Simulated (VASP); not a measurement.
# PtS2 in VASP: notebook

Runs on PtS2. Level: PBE+D3(BJ). Tasks: single point.

Program: VASP 6.6.1. These are calculated values, not measurements. Logs are shortened: lines on timing, memory, paths and dates and some standing lists are left out, and cuts for length are marked.

**1. The cell of the first run**

The cell holds a slab with vacuum, 3 atoms: a = 3.428 Å, b = 3.428 Å, c = 18.335 Å, α = 90.00°, β = 90.00°, γ = 120.00°.

**2. Single point, PBE+D3(BJ)**

File INCAR:

```
ALGO = Normal ; DIPOL = 0.5 0.5 0.295
EDIFF = 1E-6 ; ENCUT = 400
GGA = PE ; GGA_COMPAT = False
IDIPOL = 3 ; ISIF = 2
ISMEAR = 0 ; IVDW = 12
LASPH = True ; LCHARG = False
LDIPOL = True ; LREAL = False
LWAVE = False ; NBANDS = 18
NELM = 120 ; NELMDL = -8
PREC = Accurate ; SIGMA = 0.1
```

File KPOINTS:

```
k-points
0
Gamma
  9 9 1
```

File POSCAR:

```
PtS2
1.0
    3.4282864033      0.0000000000      0.0000000000
   -1.7141432016      2.9689831167      0.0000000000
    0.0000000000      0.0000000000     18.3350130308
Pt S
1 2
Direct
    0.0000000000      0.0000000000      0.2954732842
    0.3333333333      0.6666666667      0.3727847381
    0.3333333333      0.6666666667      0.2181618302
```

Potentials or basis: VASP PAW PBE potentials, release 64 (Pt, S).

Started as:

```sh
> cat potpaw_PBE.64/Pt/POTCAR potpaw_PBE.64/S/POTCAR > POTCAR
> mpirun -np 1 vasp_std > vasp.out
```

OUTCAR:

```text
EDIFF = 1E-6
   ENCUT = 400
   GGA = PE
   ISIF = 2
   ISMEAR = 0
   IVDW = 12
   LASPH = True
   LREAL = False
   NELM = 120
   NELMDL = -8
   PREC = Accurate
 IVDW          = 12

 ion  position               nearest neighbor table
   1  0.000  0.000  0.295-   2 2.43   2 2.43   2 2.43   3 2.43   3 2.43   3 2.43
   2  0.333  0.667  0.373-   1 2.43   1 2.43   1 2.43
   3  0.333  0.667  0.218-   1 2.43   1 2.43   1 2.43

  LATTYP: Found a hexagonal cell.
 ALAT       =     3.4282864033
 C/A-ratio  =     5.3481567389

  Lattice vectors:

 A1 = (   3.4282864033,   0.0000000000,   0.0000000000)
 A2 = (  -1.7141432016,   2.9689831167,   0.0000000000)
 A3 = (   0.0000000000,   0.0000000000,  18.3350130308)

Analysis of symmetry for initial positions (statically):
=====================================================================
 Subroutine PRICEL returns:
 Original cell was already a primitive cell.

 Routine SETGRP: Setting up the symmetry group for a
 hexagonal supercell.

 Subroutine GETGRP returns: Found 12 space group operations
 (whereof  6 operations were pure point group operations)
 out of a pool of 24 trial point group operations.

The static configuration has the point symmetry C_3v.
 The point group associated with its full space group is D_3h.

Analysis of symmetry for dynamics (positions and initial velocities):
=====================================================================
 Subroutine PRICEL returns:
 Original cell was already a primitive cell.

 Routine SETGRP: Setting up the symmetry group for a
 hexagonal supercell.

 Subroutine GETGRP returns: Found 12 space group operations
 (whereof  6 operations were pure point group operations)
 out of a pool of 24 trial point group operations.

The dynamic configuration has the point symmetry C_3v.
 The point group associated with its full space group is D_3h.

 Subroutine INISYM returns: Found 12 space group operations
 (whereof  6 operations are pure point group operations),
 and found     1 'primitive' translations

----------------------------------------------------------------------------------------

                                     Primitive cell

  volume of cell :     186.6234

  direct lattice vectors                    reciprocal lattice vectors
     3.428286403  0.000000000  0.000000000     0.291690916  0.168407829  0.000000000
    -1.714143202  2.968983117  0.000000000     0.000000000  0.336815657  0.000000000
[... 80 lines left out ...]
   ISIF   =      2    stress and relaxation
   ISYM   =      2    0-nonsym 1-usesym 2-fastsym
   POTIM  = 0.5000    time-step for ionic-motion
   TEBEG  =    0.0;   TEEND  =   0.0 temperature during run
   PSTRESS=    0.0 pullay stress
   NELECT =      22.0000    total number of electrons
   NUPDOWN=      -1.0000    fix difference up-down
   EMIN   =  10.00;   EMAX   =-10.00  energy-range for DOS
   EFERMI =   0.00;   METHOD = LEGACY
   ISMEAR =     0;   SIGMA  =   0.10  broadening in eV -4-tet -1-fermi 0-gaus
   EFERMI_NEDOS =   21; number of points for ismear=-14 and -15
   IALGO  =     38    algorithm
   IMIX   =      4    mixing-type and parameters
     AMIX     =   0.40;   BMIX     =  1.00
     AMIX_MAG =   1.60;   BMIX_MAG =  1.00
  volume/ion in A,a.u.               =      62.21       419.80
  Fermi-wavevector in a.u.,A,eV,Ry     =   0.802713  1.516908  8.766892  0.644348
  Thomas-Fermi vector in A             =   1.910443
   LORBIT       =      0    0 simple, 1 ext, 2 COOP (PROOUT), +10 PAW based schemes
   GGA     = PE    functional components
   LHFCALC =     F    Hartree Fock is set to
   AEXX    =    0.0000 exact exchange contribution
   IVDW    =    12    specifies the selected vdW correction
   LEPSILON=     F    determine dielectric tensor
   LRPA    =     F    only Hartree local field effects (RPA)
 non-spin polarized calculation
 Gauss-broadening in eV      SIGMA  =   0.10
  energy-cutoff  :      400.00
  volume of cell :      186.62
 maximum number of plane-waves:      3431
 NGX is ok and might be reduce to    24
   NGX = 11   NGY = 11   NGZ = 59

 number of electron      21.9999999 magnetization

 dipolmoment           0.000000      0.000000     -0.000002 electrons x Angstroem

 Free energy of the ion-electron system (eV)
  ---------------------------------------------------
  ext. energy  EPLUGINS =         0.00000000
  ---------------------------------------------------
  free energy    TOTEN  =       -13.64038451 eV

  energy without entropy =      -13.61996833  energy(sigma->0) =      -13.63017642

 E-fermi :  -1.6128     XC(G=0):  -3.8479

 val. band max:       -1.6305948290   @ k =   0.1111   0.1111   0.0000
 cond. band min:      -1.5932053236   @ k =   0.2222   0.1111   0.0000
 fundamental gap:      0.0373895054
 Fermi energy:        -1.6128070580

 k-point     1 :       0.0000    0.0000    0.0000
  band No.  band energies     occupation
      1     -16.8113      2.00000
      2     -14.9222      2.00000
      3      -8.3551      2.00000
      4      -6.9492      2.00000
      5      -6.9492      2.00000
      6      -6.2528      2.00000
[... 229 lines left out ...]
      5      -6.7111      2.00000
      6      -6.6818      2.00000
[... 10 lines left out ...]
     17       7.4146      0.00000
     18       7.4992      0.00000

------------------------ aborting loop because EDIFF is reached ----------------------------------------

 vacuum level on the upper side and lower side of the slab       (xc-potential included)        -0.116        -0.118

 Edisp (eV)   -0.85404

 E8    (eV) :    -0.3659

  FORCE on cell =-STRESS in cart. coord.  units (eV):
  Direction    XX          YY          ZZ          XY          YZ          ZX
  --------------------------------------------------------------------------------------
  -------------------------------------------------------------------------------------
  Total      -0.04701    -0.04701    -0.17498    -0.00000     0.00000     0.00000
  in kB      -0.40361    -0.40361    -1.50226    -0.00000     0.00000     0.00000
  external pressure =       -0.77 kB  Pullay stress =        0.00 kB

 VOLUME and BASIS-vectors are now :
 -----------------------------------------------------------------------------
  energy-cutoff  :      400.00
  volume of cell :      186.62
      direct lattice vectors                 reciprocal lattice vectors
     3.428286403  0.000000000  0.000000000     0.291690916  0.168407829  0.000000000
    -1.714143202  2.968983117  0.000000000     0.000000000  0.336815657  0.000000000
     0.000000000  0.000000000 18.335013031     0.000000000  0.000000000  0.054540458

 POSITION                                       TOTAL-FORCE (eV/Angst)
 -----------------------------------------------------------------------------------
      0.00000      0.00000      5.41751         0.000000     -0.000000     -0.000000
     -0.00000      1.97932      6.83501        -0.000000      0.000000     -0.051646
     -0.00000      1.97932      4.00000        -0.000000      0.000000      0.051646
 -----------------------------------------------------------------------------------
    total drift:                                0.000000     -0.000000     -0.000043

  FREE ENERGIE OF THE ION-ELECTRON SYSTEM (eV)
  ---------------------------------------------------
  free  energy   TOTEN  =       -14.4944274069 eV

  energy  without entropy=      -14.4740112281  energy(sigma->0) =      -14.48421932

 vacuum level on the upper side and lower side of the slab         3.552         3.559
```

OSZICAR:

```text
N       E                     dE             d eps       ncg     rms          rms(c)
DAV:   1     0.140319598585E+03    0.14032E+03   -0.70695E+03   432   0.757E+02
DAV:   2    -0.225981113086E+01   -0.14258E+03   -0.13741E+03   590   0.170E+02
DAV:   3    -0.144273565724E+02   -0.12168E+02   -0.12020E+02   524   0.572E+01
DAV:   4    -0.147047668724E+02   -0.27741E+00   -0.27635E+00   582   0.979E+00
DAV:   5    -0.147098227860E+02   -0.50559E-02   -0.50542E-02   592   0.132E+00
DAV:   6    -0.147099941003E+02   -0.17131E-03   -0.17130E-03   630   0.216E-01
DAV:   7    -0.147100003009E+02   -0.62006E-05   -0.62006E-05   616   0.345E-02
DAV:   8    -0.147100006337E+02   -0.33283E-06   -0.33286E-06   518   0.712E-03    0.187E+01
DAV:   9    -0.140550398141E+02    0.65496E+00   -0.78090E+00   480   0.220E+01    0.138E+01
DAV:  10    -0.137792393469E+02    0.27580E+00   -0.30651E+00   476   0.167E+01    0.529E+00
DAV:  11    -0.136437078364E+02    0.13553E+00   -0.37472E-01   460   0.491E+00    0.716E-01
DAV:  12    -0.136401167031E+02    0.35911E-02   -0.37411E-02   528   0.137E+00    0.230E-01
DAV:  13    -0.136403226327E+02   -0.20593E-03   -0.20521E-03   508   0.310E-01    0.159E-01
DAV:  14    -0.136404033081E+02   -0.80675E-04   -0.30981E-04   516   0.155E-01    0.955E-02
DAV:  15    -0.136403892418E+02    0.14066E-04   -0.10402E-04   520   0.800E-02    0.543E-02
DAV:  16    -0.136403849330E+02    0.43088E-05   -0.24374E-05   536   0.351E-02    0.251E-02
DAV:  17    -0.136403845108E+02    0.42220E-06   -0.27055E-06   438   0.862E-03
   1 F= -.14494427E+02 E0= -.14484219E+02  d E =-.204162E-01
```

stdout:

```text
POSCAR found type information on POSCAR PtS
 POSCAR found :  2 types and       3 ions
 scaLAPACK will be used
 LDA part: xc-table for (Slater+PW92), standard interpolation
 POSCAR, INCAR and KPOINTS ok, starting setup
 FFT: planning ... GRIDC
 FFT: planning ... GRID_SOFT
 FFT: planning ... GRID
 WAVECAR not read
 entering main loop
```

Run time: 28 s. Hardware: 1 thread of Intel Xeon 8481C, shared host; peak memory 0.25 GiB.

What came out:

| Property | Result |
| --- | --- |
| Free energy | -14.4944 eV |
| Largest force | 0.052 eV/Å |
| Band gap on the k mesh | zero (bands 11 and 12 overlap by 0.44 eV) |
| Dispersion energy per atom | -0.285 eV |

Forces in eV/Å, atoms in the order of the input:
```
Pt   0.000  0.000  0.000
S    0.000  0.000 -0.052
S    0.000  0.000  0.052
```

Levels at points of the mesh, in eV from the Fermi level:
| k point | band 7 | band 8 | band 9 | band 10 | band 11 | band 12 | band 13 | band 14 | band 15 | band 16 |
| --- | --- | --- | --- | --- | --- | --- | --- | --- | --- | --- |
| (0.00, 0.00, 0.00) | -4.64 | -2.48 | -1.81 | 0.38 | 0.38 | 0.76 | 0.76 | 3.29 | 4.72 | 4.87 |

Caveat: spin-orbit coupling is left out, which moves the levels of the heavy elements.

(Part 1 of 2 ends here.)

The gap in the log of VASP goes by the Fermi energy; the results here count the filled bands.